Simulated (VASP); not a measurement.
# P (Pm-3m) in VASP: further runs

The runs below take P through single point, relaxation of cell and atoms, with PBEsol+D3(BJ).

Program: VASP 6.6.1. These are calculated values, not measurements. Logs are shortened: lines on timing, memory, paths and dates and some standing lists are left out, and cuts for length are marked.

**1. The cell of the first run**

The structure is cubic, space group Pm-3m (No. 221). The conventional cell has a = 2.307 Å, b = 2.307 Å, c = 2.307 Å, α = 90.00°, β = 90.00°, γ = 90.00°. Within 3.0 Å of P (site symmetry m-3m) lie 6 P at 2.31 Å.

This isn't the form of P at room conditions, which is orthorhombic.

**2. Single point, PBEsol+D3(BJ)**

Contents of INCAR:

```
PREC = Accurate
ENCUT = 500
EDIFF = 1E-6
ISMEAR = 0
SIGMA = 0.1
LREAL = False
LASPH = True
NELM = 120
ALGO = Normal
ISIF = 2
LWAVE = False
LCHARG = True
GGA = PS
IVDW = 12
LELF = True
LVHAR = True
NBANDS = 8
GGA_COMPAT = False
```

Contents of KPOINTS:

```
Automatic mesh
0
Gamma
  18 18 18
```

Contents of POSCAR:

```
P
1.0
    2.3074618312      0.0000000000      0.0000000000
    0.0000000000      2.3074618312      0.0000000000
    0.0000000000      0.0000000000      2.3074618312
P
1
Direct
    0.0000000000      0.0000000000      0.0000000000
```

Potentials or basis: VASP PAW PBE potentials, release 64 (P).

Launch:

```console
> cat potpaw_PBE.64/P/POTCAR > POTCAR
> mpirun -np 1 vasp_std > vasp.out
```

OUTCAR:

```text
PREC = Accurate
   ENCUT = 500
   EDIFF = 1E-6
   ISMEAR = 0
   LREAL = False
   LASPH = True
   NELM = 120
   ISIF = 2
   GGA = PS
   IVDW = 12
 IVDW          = 12

 ion  position               nearest neighbor table
   1  0.000  0.000  0.000-

  LATTYP: Found a simple cubic cell.
 ALAT       =     2.3074618312

  Lattice vectors:

 A1 = (   2.3074618312,   0.0000000000,   0.0000000000)
 A2 = (   0.0000000000,   2.3074618312,   0.0000000000)
 A3 = (   0.0000000000,   0.0000000000,   2.3074618312)

Analysis of symmetry for initial positions (statically):
=====================================================================
 Subroutine PRICEL returns:
 Original cell was already a primitive cell.

 Routine SETGRP: Setting up the symmetry group for a
 simple cubic supercell.

 Subroutine GETGRP returns: Found 48 space group operations
 (whereof 48 operations were pure point group operations)
 out of a pool of 48 trial point group operations.

The static configuration has the point symmetry O_h .

Analysis of symmetry for dynamics (positions and initial velocities):
=====================================================================
 Subroutine PRICEL returns:
 Original cell was already a primitive cell.

 Routine SETGRP: Setting up the symmetry group for a
 simple cubic supercell.

 Subroutine GETGRP returns: Found 48 space group operations
 (whereof 48 operations were pure point group operations)
 out of a pool of 48 trial point group operations.

The dynamic configuration has the point symmetry O_h .

 Subroutine INISYM returns: Found 48 space group operations
 (whereof 48 operations are pure point group operations),
 and found     1 'primitive' translations

----------------------------------------------------------------------------------------

                                     Primitive cell

  volume of cell :      12.2858

  direct lattice vectors                    reciprocal lattice vectors
     2.307461831  0.000000000  0.000000000     0.433376616  0.000000000  0.000000000
     0.000000000  2.307461831  0.000000000     0.000000000  0.433376616  0.000000000
     0.000000000  0.000000000  2.307461831     0.000000000  0.000000000  0.433376616

  length of vectors
     2.307461831  2.307461831  2.307461831     0.433376616  0.433376616  0.433376616

  position of ions in fractional coordinates (direct lattice)
     0.000000000  0.000000000  0.000000000

  ion indices of the primitive-cell ions
   primitive index   ion index
                 1           1

----------------------------------------------------------------------------------------

 KPOINTS: Automatic mesh

Automatic generation of k-mesh.
 Grid dimensions read from file:
 generate k-points for:   18   18   18

 Generating k-lattice:

  Cartesian coordinates                     Fractional coordinates (reciprocal lattice)
     0.024076479  0.000000000  0.000000000     0.055555556  0.000000000  0.000000000
     0.000000000  0.024076479  0.000000000     0.000000000  0.055555556  0.000000000
     0.000000000  0.000000000  0.024076479     0.000000000  0.000000000  0.055555556

  Length of vectors
     0.024076479  0.024076479  0.024076479

  Shift w.r.t. Gamma in fractional coordinates (k-lattice)
     0.000000000  0.000000000  0.000000000

 Subroutine IBZKPT returns following result:
 ===========================================

 Found    220 irreducible k-points:

 Following reciprocal coordinates:
            Coordinates               Weight
  0.000000  0.000000  0.000000      1.000000
  0.055556  0.000000  0.000000      6.000000
  0.111111  0.000000  0.000000      6.000000
  0.166667  0.000000  0.000000      6.000000
  0.222222  0.000000  0.000000      6.000000
  0.277778  0.000000  0.000000      6.000000
[... 16 lines left out ...]
  0.277778  0.111111  0.000000     24.000000
  0.333333  0.111111  0.000000     24.000000
 [... further k-points ...]
   k-points           NKPTS =    220   k-points in BZ     NKDIM =    220   number of bands    NBANDS=      8
   number of dos      NEDOS =    301   number of ions     NIONS =      1
   total plane-waves  NPLWV =   5832
   dimension x,y,z NGX =    18 NGY =   18 NGZ =   18
   dimension x,y,z NGXF=    36 NGYF=   36 NGZF=   36
   ions per type =               1
   NGX,Y,Z   is equivalent  to a cutoff of  12.97, 12.97, 12.97 a.u.
   NGXF,Y,Z  is equivalent  to a cutoff of  25.94, 25.94, 25.94 a.u.
 SYSTEM =  unknown system
   PREC   = accura    normal or accurate (medium, high low for compatibility)
   ISTART =      0    job   : 0-new  1-cont  2-samecut
   ICHARG =      2    charge: 1-file 2-atom 10-const
   ISPIN  =      1    spin polarized calculation?
   LNONCOLLINEAR =      F non collinear calculations
   LSORBIT =      F    spin-orbit coupling
   LASPH  =      T    aspherical Exc in radial PAW
   ENCUT  =  500.0 eV  36.75 Ry    6.06 a.u.   4.21  4.21  4.21*2*pi/ulx,y,z
   NELM   =    120;   NELMIN=  2; NELMDL= -5     # of ELM steps
   EDIFF  = 0.1E-05   stopping-criterion for ELM
   LREAL  =      F    real-space projection
   EDIFFG = 0.1E-04   stopping-criterion for IOM
   NSW    =      0    number of steps for IOM
   IBRION =     -1    ionic relax: 0-MD 1-quasi-New 2-CG
   NFREE  =      0    steps in history (QN), initial steepest desc. (CG)
   ISIF   =      2    stress and relaxation
   ISYM   =      2    0-nonsym 1-usesym 2-fastsym
   POTIM  = 0.5000    time-step for ionic-motion
   TEBEG  =    0.0;   TEEND  =   0.0 temperature during run
   PSTRESS=    0.0 pullay stress
   NELECT =       5.0000    total number of electrons
   NUPDOWN=      -1.0000    fix difference up-down
   EMIN   =  10.00;   EMAX   =-10.00  energy-range for DOS
   EFERMI =   0.00;   METHOD = LEGACY
   ISMEAR =     0;   SIGMA  =   0.10  broadening in eV -4-tet -1-fermi 0-gaus
   EFERMI_NEDOS =   21; number of points for ismear=-14 and -15
   IALGO  =     38    algorithm
   IMIX   =      4    mixing-type and parameters
     AMIX     =   0.40;   BMIX     =  1.00
     AMIX_MAG =   1.60;   BMIX_MAG =  1.00
  volume/ion in A,a.u.               =      12.29        82.91
  Fermi-wavevector in a.u.,A,eV,Ry     =   1.213194  2.292605 20.025599  1.471840
  Thomas-Fermi vector in A             =   2.348654
   LORBIT       =      0    0 simple, 1 ext, 2 COOP (PROOUT), +10 PAW based schemes
   GGA     = PS    functional components
   LHFCALC =     F    Hartree Fock is set to
   AEXX    =    0.0000 exact exchange contribution
   IVDW    =    12    specifies the selected vdW correction
   LEPSILON=     F    determine dielectric tensor
   LRPA    =     F    only Hartree local field effects (RPA)
 non-spin polarized calculation
 Gauss-broadening in eV      SIGMA  =   0.10
  energy-cutoff  :      500.00
  volume of cell :       12.29
 maximum number of plane-waves:       322
 NGX is ok and might be reduce to    18

 number of electron       5.0000000 magnetization

 Free energy of the ion-electron system (eV)
  ---------------------------------------------------
  ext. energy  EPLUGINS =         0.00000000
  ---------------------------------------------------
  free energy    TOTEN  =        -5.63463714 eV

  energy without entropy =       -5.63318941  energy(sigma->0) =       -5.63391328

 E-fermi :  12.1028     XC(G=0): -12.1247

 val. band max:       12.0587592347   @ k =   0.5000   0.2778   0.0556
 cond. band min:      12.1193021224   @ k =   0.4444   0.2778   0.1667
 fundamental gap:      0.0605428878
 Fermi energy:        12.1027667163

 k-point     1 :       0.0000    0.0000    0.0000
  band No.  band energies     occupation
      1      -6.1896      2.00000
      2      18.1754      0.00000
      3      18.1754      0.00000
      4      18.1754      0.00000
      5      18.7661      0.00000
      6      18.7661      0.00000
      7      28.4192      0.00000
      8      39.0915      0.00000

 k-point     2 :       0.0556    0.0000    0.0000
  band No.  band energies     occupation
      1      -6.1090      2.00000
      2      16.1692      0.00000
      3      18.2408      0.00000
      4      18.2408      0.00000
      5      18.8307      0.00000
      6      20.6780      0.00000
      7      28.6857      0.00000
      8      38.4613      0.00000

 k-point     3 :       0.1111    0.0000    0.0000
  band No.  band energies     occupation
      1      -5.8676      2.00000
      2      13.8984      0.00000
      3      18.4360      0.00000
      4      18.4360      0.00000
      5      19.0223      0.00000
      6      22.6218      0.00000
      7      29.5158      0.00000
      8      36.9731      0.00000

 k-point     4 :       0.1667    0.0000    0.0000
  band No.  band energies     occupation
      1      -5.4669      2.00000
      2      11.6798      2.00000
      3      18.7578      0.00000
      4      18.7578      0.00000
      5      19.3327      0.00000
      6      24.2218      0.00000
      7      30.9153      0.00000
      8      35.1719      0.00000

 k-point     5 :       0.2222    0.0000    0.0000
  band No.  band energies     occupation
      1      -4.9102      2.00000
      2       9.5532      2.00000
      3      19.1995      0.00000
      4      19.1995      0.00000
      5      19.7470      0.00000
      6      25.5083      0.00000
      7      32.6716      0.00000
      8      33.3314      0.00000

 k-point     6 :       0.2778    0.0000    0.0000
  band No.  band energies     occupation
      1      -4.2031      2.00000
      2       7.5443      2.00000
      3      19.7477      0.00000
      4      19.7477      0.00000
      5      20.2388      0.00000
      6      26.6261      0.00000
      7      31.5760      0.00000
      8      31.5760      0.00000

 k-point     7 :       0.3333    0.0000    0.0000
  band No.  band energies     occupation
      1      -3.3575      2.00000
      2       5.6767      2.00000
      3      20.3753      0.00000
      4      20.3753      0.00000
      5      20.7649      0.00000
      6      27.6922      0.00000
      7      29.9821      0.00000
      8      29.9821      0.00000
[... 133 lines left out ...]
 k-point    20 :       0.1111    0.1111    0.0000
  band No.  band energies     occupation
      1      -5.5458      2.00000
      2      13.5649      0.00000
      3      14.9732      0.00000
      4      18.6959      0.00000
      5      21.3029      0.00000
      6      24.5179      0.00000
      7      30.1693      0.00000
      8      34.7150      0.00000

 k-point    21 :       0.1667    0.1111    0.0000
  band No.  band energies     occupation
      1      -5.1456      2.00000
      2      11.8332      1.99986
      3      14.8457      0.00000
      4      19.0167      0.00000
      5      21.8324      0.00000
      6      26.1148      0.00000
      7      30.7748      0.00000
      8      33.3316      0.00000

 k-point    22 :       0.2222    0.1111    0.0000
  band No.  band energies     occupation
      1      -4.5895      2.00000
      2       9.7917      2.00000
      3      15.2340      0.00000
      4      19.4569      0.00000
      5      22.3385      0.00000
      6      27.3499      0.00000
      7      30.2220      0.00000
      8      33.5581      0.00000

 k-point    23 :       0.2778    0.1111    0.0000
  band No.  band energies     occupation
      1      -3.8831      2.00000
      2       7.8134      2.00000
      3      15.7811      0.00000
      4      20.0030      0.00000
      5      22.8804      0.00000
      6      27.6495      0.00000
      7      29.4831      0.00000
      8      31.8113      0.00000

 k-point    24 :       0.3333    0.1111    0.0000
  band No.  band energies     occupation
      1      -3.0382      2.00000
      2       5.9608      2.00000
      3      16.4198      0.00000
      4      20.6281      0.00000
      5      23.4220      0.00000
      6      26.5776      0.00000
      7      30.0141      0.00000
      8      30.2245      0.00000

 [... further k-points ...]

------------------------ aborting loop because EDIFF is reached ----------------------------------------

 Edisp (eV)   -0.46297

 E8    (eV) :    -0.2749

  FORCE on cell =-STRESS in cart. coord.  units (eV):
  Direction    XX          YY          ZZ          XY          YZ          ZX
  --------------------------------------------------------------------------------------
  -------------------------------------------------------------------------------------
  Total       1.44283     1.44283     1.44283     0.00000     0.00000     0.00000
  in kB     188.15761   188.15761   188.15761     0.00000     0.00000     0.00000
  external pressure =      188.16 kB  Pullay stress =        0.00 kB

 VOLUME and BASIS-vectors are now :
 -----------------------------------------------------------------------------
  energy-cutoff  :      500.00
  volume of cell :       12.29
      direct lattice vectors                 reciprocal lattice vectors
     2.307461831  0.000000000  0.000000000     0.433376616  0.000000000  0.000000000
     0.000000000  2.307461831  0.000000000     0.000000000  0.433376616  0.000000000
     0.000000000  0.000000000  2.307461831     0.000000000  0.000000000  0.433376616

 POSITION                                       TOTAL-FORCE (eV/Angst)
 -----------------------------------------------------------------------------------
      0.00000      0.00000      0.00000         0.000000      0.000000      0.000000
 -----------------------------------------------------------------------------------
    total drift:                               -0.000000     -0.000000      0.000000

  FREE ENERGIE OF THE ION-ELECTRON SYSTEM (eV)
  ---------------------------------------------------
  free  energy   TOTEN  =        -6.0976116016 eV

  energy  without entropy=       -6.0961638657  energy(sigma->0) =       -6.09688773
```

Wall time 11 s (1 thread of Intel Xeon (Emerald Rapids), shared host); peak memory 0.13 GiB.

What came out:

```
Free energy                : -6.0976 eV
Pressure                   : 18.8 GPa
Band gap on the k mesh     : zero (an odd number of electrons rules out a gap without spin polarisation)
Dispersion energy per atom : -0.463 eV
```

Levels at points of the mesh, in eV from the Fermi level:
```csv
k point,band 1,band 2,band 3,band 4,band 5,band 6,band 7
"(0.00, 0.00, 0.00)",-18.29,6.07,6.07,6.07,6.66,6.66,16.32
"(0.50, 0.00, 0.00)",-13.01,-10.20,9.65,9.70,9.70,15.19,15.19
"(0.50, 0.50, 0.00)",-7.17,-6.07,-6.07,-0.16,13.13,18.18,18.18
"(0.50, 0.50, 0.50)",-2.27,-2.27,-2.27,0.63,4.10,4.10,4.10
```

Caveat: the cell stands under pressure; the PAW data sets were made with another functional, which shifts forces and pressure a little; an odd number of electrons without spin polarisation forces a metal; a magnetic or distorted state may lie lower.

**3. Single point, PBEsol+D3(BJ)**

This run uses another cell than the first one, of 13.67 Å³/atom.

Contents of INCAR:

```
  ALGO = Normal
  EDIFF = 1E-6
  ENCUT = 500
  GGA = PS
  GGA_COMPAT = F
  ISIF = 2
  ISMEAR = 0
  IVDW = 12
  LASPH = T
  LCHARG = F
  LREAL = F
  LWAVE = F
  NBANDS = 8
  NELM = 120
  PREC = Accurate
  SIGMA = 0.1
```

Contents of KPOINTS:

```
k-points
0
Gamma
  18 18 18
```

Contents of POSCAR:

```
P
1.0
    2.3908293576      0.0000000000      0.0000000000
    0.0000000000      2.3908293576      0.0000000000
    0.0000000000      0.0000000000      2.3908293576
P
1
Direct
    0.0000000000      0.0000000000      0.0000000000
```

Potentials or basis: VASP PAW PBE potentials, release 64 (P).

Launch:

```console
> cat potpaw_PBE.64/P/POTCAR > POTCAR
> mpirun -np 1 vasp_std > vasp.out
```

OUTCAR:

```text
EDIFF = 1E-6
   ENCUT = 500
   GGA = PS
   ISIF = 2
   ISMEAR = 0
   IVDW = 12
   LASPH = T
   LREAL = F
   NELM = 120
   PREC = Accurate
 IVDW          = 12

 ion  position               nearest neighbor table
   1  0.000  0.000  0.000-

  LATTYP: Found a simple cubic cell.
 ALAT       =     2.3908293576

  Lattice vectors:

 A1 = (   2.3908293576,   0.0000000000,   0.0000000000)
 A2 = (   0.0000000000,   2.3908293576,   0.0000000000)
 A3 = (   0.0000000000,   0.0000000000,   2.3908293576)

Analysis of symmetry for initial positions (statically):
=====================================================================
 Subroutine PRICEL returns:
 Original cell was already a primitive cell.

 Routine SETGRP: Setting up the symmetry group for a
 simple cubic supercell.

 Subroutine GETGRP returns: Found 48 space group operations
 (whereof 48 operations were pure point group operations)
 out of a pool of 48 trial point group operations.

The static configuration has the point symmetry O_h .

Analysis of symmetry for dynamics (positions and initial velocities):
=====================================================================
 Subroutine PRICEL returns:
[... 162 lines left out ...]

 k-point     1 :       0.0000    0.0000    0.0000
  band No.  band energies     occupation
      1      -6.6582      2.00000
      2      15.8791      0.00000
      3      15.8791      0.00000
      4      15.8791      0.00000
      5      17.2678      0.00000
      6      17.2678      0.00000
      7      25.3657      0.00000
      8      35.8834      0.00000
[... 243 lines left out ...]
 k-point    24 :       0.3333    0.1111    0.0000
  band No.  band energies     occupation
      1      -3.7743      2.00000
      2       4.8415      2.00000
      3      14.4711      0.00000
      4      18.0569      0.00000
      5      21.3410      0.00000
      6      24.1558      0.00000
      7      27.3039      0.00000
      8      27.7200      0.00000

 [... further k-points ...]

------------------------ aborting loop because EDIFF is reached ----------------------------------------

 Edisp (eV)   -0.41486

 E8    (eV) :    -0.2462

  FORCE on cell =-STRESS in cart. coord.  units (eV):
  Direction    XX          YY          ZZ          XY          YZ          ZX
  --------------------------------------------------------------------------------------
  -------------------------------------------------------------------------------------
  Total       0.00452     0.00452     0.00452    -0.00000    -0.00000     0.00000
  in kB       0.52936     0.52936     0.52936    -0.00000    -0.00000     0.00000
  external pressure =        0.53 kB  Pullay stress =        0.00 kB

 VOLUME and BASIS-vectors are now :
 -----------------------------------------------------------------------------
  energy-cutoff  :      500.00
  volume of cell :       13.67
      direct lattice vectors                 reciprocal lattice vectors
     2.390829358  0.000000000  0.000000000     0.418264899  0.000000000  0.000000000
     0.000000000  2.390829358  0.000000000     0.000000000  0.418264899  0.000000000
     0.000000000  0.000000000  2.390829358     0.000000000  0.000000000  0.418264899

 POSITION                                       TOTAL-FORCE (eV/Angst)
 -----------------------------------------------------------------------------------
      0.00000      0.00000      0.00000         0.000000      0.000000      0.000000
 -----------------------------------------------------------------------------------
    total drift:                               -0.000000      0.000000      0.000000

  FREE ENERGIE OF THE ION-ELECTRON SYSTEM (eV)
  ---------------------------------------------------
  free  energy   TOTEN  =        -6.1719588973 eV

  energy  without entropy=       -6.1701865224  energy(sigma->0) =       -6.17107271
```

stdout:

```text
POSCAR found type information on POSCAR P
 POSCAR found :  1 types and       1 ions
 scaLAPACK will be used
 -----------------------------------------------------------------------------
|                                                                             |
|                                                                             |
|     You enforced a specific xc type in the INCAR file but a different       |
|     I HOPE YOU KNOW WHAT YOU ARE DOING!                                     |
|                                                                             |
 -----------------------------------------------------------------------------

 LDA part: xc-table for (Slater+PW92), standard interpolation
 POSCAR, INCAR and KPOINTS ok, starting setup
 FFT: planning ... GRIDC
 FFT: planning ... GRID_SOFT
 FFT: planning ... GRID
 WAVECAR not read
 entering main loop
```

It took 18 s on 1 thread of Intel Xeon 8481C, shared host; peak memory 0.13 GiB.

What came out:

| Item | Value |
| --- | --- |
| Free energy | -6.1720 eV |
| Pressure | 0.1 GPa |
| Band gap on the k mesh | zero (an odd number of electrons rules out a gap without spin polarisation) |
| Dispersion energy per atom | -0.415 eV |

Caveat: the PAW data sets were made with another functional, which shifts forces and pressure a little; an odd number of electrons without spin polarisation forces a metal; a magnetic or distorted state may lie lower.

[end of part 1 of 2]

The gap in the log of VASP goes by the Fermi energy; the results here count the filled bands.